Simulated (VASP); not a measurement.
# Mg3Cd2Se5 (I4/mmm) in VASP: a series of runs

The runs below take Mg3Cd2Se5 through single point, with PBE.

Everything below comes from runs of VASP 6.6.1. Logs are shortened: lines on timing, memory, paths and dates and some standing lists are left out, and cuts for length are marked.

### Step 1. The cell of the first run

Symmetry: I4/mmm, No. 139, tetragonal system. Conventional cell: a = 3.965 Å, b = 3.965 Å, c = 28.095 Å, α = 90.00°, β = 90.00°, γ = 90.00°. Mg (site symmetry 4mm) has 6 Se at 2.73 to 2.80 Å within 3.6 Å. Within 3.6 Å of Mg (site symmetry 4/mmm) lie 6 Se at 2.73 to 2.80 Å. Within 3.7 Å of Cd (site symmetry 4mm) lie 6 Se at 2.80 to 2.92 Å. Within 3.7 Å of Se (site symmetry 4mm) lie 5 Cd at 2.80 to 2.92 Å and 1 Mg at 2.80 Å. Within 3.6 Å of Se (site symmetry 4mm) lie 5 Mg at 2.73 to 2.80 Å and 1 Cd at 2.87 Å. Se (site symmetry 4/mmm) has 6 Mg at 2.73 to 2.80 Å within 3.6 Å.

### Step 2. Single point, PBE

The input, INCAR:

```
ALGO = Normal
EDIFF = 1E-7
ENCUT = 520
GGA = PE
ISIF = 2
ISMEAR = 0
LASPH = T
LCHARG = F
LREAL = F
LWAVE = F
NBANDS = 41
NELM = 80
PREC = Accurate
SIGMA = 0.1
```

The input, KPOINTS:

```
k-points
0
Gamma
  4 4 4
```

The input, POSCAR:

```
Mg3Cd2Se5
1.0
    0.0000000000     -3.9649220640      0.0000000000
    3.9649220640      0.0000000000      0.0000000000
   -1.9824610320      1.9824610320     14.0473183578
Mg Cd Se
3 2 5
Direct
    0.5973436084      0.5973436084      0.1946872167
    0.4026563916      0.4026563916      0.8053127833
    0.0000000000      0.0000000000      0.0000000000
    0.1990082268      0.1990082268      0.3980164536
    0.8009917732      0.8009917732      0.6019835464
    0.6971792895      0.6971792895      0.3943585789
    0.3028207105      0.3028207105      0.6056414211
    0.9029936215      0.9029936215      0.8059872430
    0.5000000000      0.5000000000      0.0000000000
    0.0970063785      0.0970063785      0.1940127570
```

Potentials or basis: VASP PAW PBE potentials, release 64 (Mg, Cd, Se).

Launch:

```bash
cat potpaw_PBE.64/Mg/POTCAR potpaw_PBE.64/Cd/POTCAR potpaw_PBE.64/Se/POTCAR > POTCAR
mpirun -np 1 vasp_std > vasp.out
```

OUTCAR:

```text
EDIFF = 1E-7
   ENCUT = 520
   GGA = PE
   ISIF = 2
   ISMEAR = 0
   LASPH = T
   LREAL = F
   NELM = 80
   PREC = Accurate

 ion  position               nearest neighbor table
   1  0.597  0.597  0.195-   9 2.73  10 2.80  10 2.80  10 2.80  10 2.80   6 2.80
   2  0.403  0.403  0.805-   9 2.73   8 2.80   8 2.80   8 2.80   8 2.80   7 2.80
   3  0.000  0.000  0.000-   8 2.73  10 2.73   9 2.80   9 2.80   9 2.80   9 2.80
   4  0.199  0.199  0.398-   6 2.80   6 2.80   6 2.80   6 2.80  10 2.87   7 2.92
   5  0.801  0.801  0.602-   7 2.80   7 2.80   7 2.80   7 2.80   8 2.87   6 2.92
   6  0.697  0.697  0.394-   4 2.80   4 2.80   4 2.80   4 2.80   1 2.80   5 2.92
   7  0.303  0.303  0.606-   5 2.80   5 2.80   5 2.80   5 2.80   2 2.80   4 2.92
   8  0.903  0.903  0.806-   3 2.73   2 2.80   2 2.80   2 2.80   2 2.80   5 2.87
   9  0.500  0.500  0.000-   1 2.73   2 2.73   3 2.80   3 2.80   3 2.80   3 2.80
  10  0.097  0.097  0.194-   3 2.73   1 2.80   1 2.80   1 2.80   1 2.80   4 2.87

  LATTYP: Found a body centered tetragonal cell.
 ALAT       =     3.9649220640
 C/A-ratio  =     7.0857979708

  Lattice vectors:

 A1 = (  -1.9824610320,  -1.9824610320, -14.0473183578)
 A2 = (   1.9824610320,   1.9824610320, -14.0473183578)
 A3 = (   1.9824610320,  -1.9824610320,  14.0473183578)

Analysis of symmetry for initial positions (statically):
=====================================================================
 Subroutine PRICEL returns:
 Original cell was already a primitive cell.

 Routine SETGRP: Setting up the symmetry group for a
 body centered tetragonal supercell.

 Subroutine GETGRP returns: Found 16 space group operations
 (whereof 16 operations were pure point group operations)
 out of a pool of 16 trial point group operations.

The static configuration has the point symmetry D_4h.

Analysis of symmetry for dynamics (positions and initial velocities):
=====================================================================
 Subroutine PRICEL returns:
 Original cell was already a primitive cell.

 Routine SETGRP: Setting up the symmetry group for a
 body centered tetragonal supercell.

 Subroutine GETGRP returns: Found 16 space group operations
 (whereof 16 operations were pure point group operations)
 out of a pool of 16 trial point group operations.

The dynamic configuration has the point symmetry D_4h.

 Subroutine INISYM returns: Found 16 space group operations
 (whereof 16 operations are pure point group operations),
 and found     1 'primitive' translations

----------------------------------------------------------------------------------------

                                     Primitive cell

  volume of cell :     220.8324

  direct lattice vectors                    reciprocal lattice vectors
     0.000000000 -3.964922064  0.000000000     0.000000000 -0.252211767  0.035593982
     3.964922064  0.000000000  0.000000000     0.252211767  0.000000000  0.035593982
    -1.982461032  1.982461032 14.047318358     0.000000000  0.000000000  0.071187964

  length of vectors
     3.964922064  3.964922064 14.324365834     0.254711026  0.254711026  0.071187964

  position of ions in fractional coordinates (direct lattice)
     0.597343608  0.597343608  0.194687217
     0.402656392  0.402656392  0.805312783
     0.000000000  0.000000000  0.000000000
     0.199008227  0.199008227  0.398016454
     0.800991773  0.800991773  0.601983546
     0.697179289  0.697179289  0.394358579
     0.302820711  0.302820711  0.605641421
     0.902993622  0.902993622  0.805987243
     0.500000000  0.500000000  0.000000000
     0.097006378  0.097006378  0.194012757

  ion indices of the primitive-cell ions
   primitive index   ion index
                 1           1
                 2           2
                 3           3
                 4           4
                 5           5
                 6           6
                 7           7
                 8           8
                 9           9
                10          10

----------------------------------------------------------------------------------------

 KPOINTS: k-points

Automatic generation of k-mesh.
 Grid dimensions read from file:
 generate k-points for:    4    4    4

 Generating k-lattice:

  Cartesian coordinates                     Fractional coordinates (reciprocal lattice)
     0.000000000 -0.063052942  0.008898496     0.250000000  0.000000000  0.000000000
     0.063052942  0.000000000  0.008898496     0.000000000  0.250000000  0.000000000
     0.000000000  0.000000000  0.017796991     0.000000000  0.000000000  0.250000000

  Length of vectors
     0.063677757  0.063677757  0.017796991

  Shift w.r.t. Gamma in fractional coordinates (k-lattice)
     0.000000000  0.000000000  0.000000000

 Subroutine IBZKPT returns following result:
 ===========================================

 Found     13 irreducible k-points:

 Following reciprocal coordinates:
            Coordinates               Weight
  0.000000  0.000000  0.000000      1.000000
  0.250000  0.000000 -0.000000      8.000000
  0.500000  0.000000 -0.000000      4.000000
  0.250000  0.250000 -0.000000      8.000000
  0.500000  0.250000 -0.000000     16.000000
 -0.250000  0.250000  0.000000      4.000000
  0.500000  0.500000 -0.000000      2.000000
  0.000000  0.000000  0.250000      2.000000
  0.250000  0.000000  0.250000      8.000000
  0.500000  0.000000  0.250000      4.000000
  0.250000  0.250000  0.250000      4.000000
  0.500000  0.500000  0.250000      2.000000
  0.000000  0.000000  0.500000      1.000000
   k-points           NKPTS =     13   k-points in BZ     NKDIM =     13   number of bands    NBANDS=     41
   number of dos      NEDOS =    301   number of ions     NIONS =     10
   total plane-waves  NPLWV =  97200
   dimension x,y,z NGX =    30 NGY =   30 NGZ =  108
   dimension x,y,z NGXF=    60 NGYF=   60 NGZF=  216
   ions per type =               3   2   5
   NGX,Y,Z   is equivalent  to a cutoff of  12.58, 12.58, 12.53 a.u.
   NGXF,Y,Z  is equivalent  to a cutoff of  25.16, 25.16, 25.07 a.u.
 SYSTEM =  unknown system
   PREC   = accura    normal or accurate (medium, high low for compatibility)
   ISTART =      0    job   : 0-new  1-cont  2-samecut
   ICHARG =      2    charge: 1-file 2-atom 10-const
   ISPIN  =      1    spin polarized calculation?
   LNONCOLLINEAR =      F non collinear calculations
   LSORBIT =      F    spin-orbit coupling
   LASPH  =      T    aspherical Exc in radial PAW
   ENCUT  =  520.0 eV  38.22 Ry    6.18 a.u.   7.37  7.37 26.63*2*pi/ulx,y,z
   NELM   =     80;   NELMIN=  2; NELMDL= -5     # of ELM steps
   EDIFF  = 0.1E-06   stopping-criterion for ELM
   LREAL  =      F    real-space projection
   EDIFFG = 0.1E-05   stopping-criterion for IOM
   NSW    =      0    number of steps for IOM
   IBRION =     -1    ionic relax: 0-MD 1-quasi-New 2-CG
   NFREE  =      0    steps in history (QN), initial steepest desc. (CG)
   ISIF   =      2    stress and relaxation
   ISYM   =      2    0-nonsym 1-usesym 2-fastsym
   POTIM  = 0.5000    time-step for ionic-motion
   TEBEG  =    0.0;   TEEND  =   0.0 temperature during run
   PSTRESS=    0.0 pullay stress
   NELECT =      60.0000    total number of electrons
   NUPDOWN=      -1.0000    fix difference up-down
   EMIN   =  10.00;   EMAX   =-10.00  energy-range for DOS
   EFERMI =   0.00;   METHOD = LEGACY
   ISMEAR =     0;   SIGMA  =   0.10  broadening in eV -4-tet -1-fermi 0-gaus
   EFERMI_NEDOS =   21; number of points for ismear=-14 and -15
   IALGO  =     38    algorithm
   IMIX   =      4    mixing-type and parameters
     AMIX     =   0.40;   BMIX     =  1.00
     AMIX_MAG =   1.60;   BMIX_MAG =  1.00
  volume/ion in A,a.u.               =      22.08       149.03
  Fermi-wavevector in a.u.,A,eV,Ry     =   1.060322  2.003718 15.296788  1.124282
  Thomas-Fermi vector in A             =   2.195699
   LORBIT       =      0    0 simple, 1 ext, 2 COOP (PROOUT), +10 PAW based schemes
   GGA     = PE    functional components
   LHFCALC =     F    Hartree Fock is set to
   AEXX    =    0.0000 exact exchange contribution
   IVDW    =     0    specifies the selected vdW correction
   LEPSILON=     F    determine dielectric tensor
   LRPA    =     F    only Hartree local field effects (RPA)
 non-spin polarized calculation
 Gauss-broadening in eV      SIGMA  =   0.10
  energy-cutoff  :      520.00
  volume of cell :      220.83
 maximum number of plane-waves:      6012
 NGX is ok and might be reduce to    30

 number of electron      60.0000014 magnetization

 Free energy of the ion-electron system (eV)
  ---------------------------------------------------
  ext. energy  EPLUGINS =         0.00000000
  ---------------------------------------------------
  free energy    TOTEN  =       -32.59365250 eV

  energy without entropy =      -32.59295129  energy(sigma->0) =      -32.59330189

 E-fermi :   3.0057     XC(G=0):  -9.6226

 val. band max:        2.8171052952   @ k =   0.5000   0.0000  -0.0000
 cond. band min:       3.1246018233   @ k =   0.0000   0.0000   0.5000
 fundamental gap:      0.3074965281
 Fermi energy:         3.0056793853

 k-point     1 :       0.0000    0.0000    0.0000
  band No.  band energies     occupation
      1     -10.1744      2.00000
      2      -9.8165      2.00000
      3      -9.7698      2.00000
      4      -9.3028      2.00000
      5      -8.9113      2.00000
      6      -5.3000      2.00000
[... 33 lines left out ...]
     40       8.9180      0.00000
     41       9.1190      0.00000

 k-point     2 :       0.2500    0.0000   -0.0000
  band No.  band energies     occupation
      1      -9.8595      2.00000
      2      -9.5983      2.00000
      3      -9.4875      2.00000
      4      -9.1833      2.00000
      5      -8.8792      2.00000
      6      -5.3320      2.00000
[... 473 lines left out ...]
     40       9.0196      0.00000
     41      10.1935      0.00000

 k-point    13 :       0.0000    0.0000    0.5000
  band No.  band energies     occupation
      1     -10.1346      2.00000
      2      -9.9774      2.00000
      3      -9.5990      2.00000
      4      -9.3536      2.00000
      5      -8.9113      2.00000
      6      -5.3000      2.00000
[... 33 lines left out ...]
     40       9.9184      0.00000
     41      10.1106      0.00000

------------------------ aborting loop because EDIFF is reached ----------------------------------------

  FORCE on cell =-STRESS in cart. coord.  units (eV):
  Direction    XX          YY          ZZ          XY          YZ          ZX
  --------------------------------------------------------------------------------------
  -------------------------------------------------------------------------------------
  Total        0.6803810      0.6803810     -0.3543983      0.0000000     -0.0000000      0.0000000
  in kB        4.9362826      4.9362826     -2.5712214      0.0000000     -0.0000000      0.0000000
  external PRESSURE =       2.4337813 kB  Pullay stress =       0.0000000 kB

 VOLUME and BASIS-vectors are now :
 -----------------------------------------------------------------------------
  energy-cutoff  :      520.00
  volume of cell :      220.83
      direct lattice vectors                 reciprocal lattice vectors
     0.000000000 -3.964922064  0.000000000     0.000000000 -0.252211767  0.035593982
     3.964922064  0.000000000  0.000000000     0.252211767  0.000000000  0.035593982
    -1.982461032  1.982461032 14.047318358     0.000000000  0.000000000  0.071187964

 POSITION                                       TOTAL-FORCE (eV/Angst)
 -----------------------------------------------------------------------------------
      1.98246     -1.98246      2.73483         0.000000     -0.000000      0.002908
     -0.00000      0.00000     11.31249        -0.000000      0.000000     -0.002908
      0.00000      0.00000      0.00000         0.000000      0.000000      0.000000
     -0.00000      0.00000      5.59106         0.000000     -0.000000      0.012096
      1.98246     -1.98246      8.45625        -0.000000      0.000000     -0.012096
      1.98246     -1.98246      5.53968        -0.000000      0.000000     -0.017836
     -0.00000      0.00000      8.50764         0.000000     -0.000000      0.017836
      1.98246     -1.98246     11.32196         0.000000      0.000000      0.017911
      1.98246     -1.98246      0.00000        -0.000000     -0.000000      0.000000
     -0.00000      0.00000      2.72536         0.000000      0.000000     -0.017911
 -----------------------------------------------------------------------------------
    total drift:                                0.000000      0.000000     -0.000000

  FREE ENERGIE OF THE ION-ELECTRON SYSTEM (eV)
  ---------------------------------------------------
  free  energy   TOTEN  =       -32.5936525022 eV

  energy  without entropy=      -32.5929512866  energy(sigma->0) =      -32.59330189
```

It took 2.9 min on 1 thread of Intel Xeon Platinum 8488C (Sapphire Rapids), shared host; peak memory 0.35 GiB.

What came out:

```yaml
Free_energy: -32.5937 eV
Pressure: 0.2 GPa
Largest_force: 0.018 eV/Å
Band_gap_on_the_k_mesh: 0.31 eV (least direct gap 0.71 eV)
```

Forces on the atoms (eV/Å):
```
Mg   0.000  0.000  0.003
Mg   0.000  0.000 -0.003
Mg   0.000  0.000  0.000
Cd   0.000  0.000  0.012
Cd   0.000  0.000 -0.012
Se   0.000  0.000 -0.018
Se   0.000  0.000  0.018
Se   0.000  0.000  0.018
Se   0.000  0.000  0.000
Se   0.000  0.000 -0.018
```

Caveat: semilocal functionals underestimate gaps, and a narrow one can read as zero.

(Continued in part 2 of 3.)
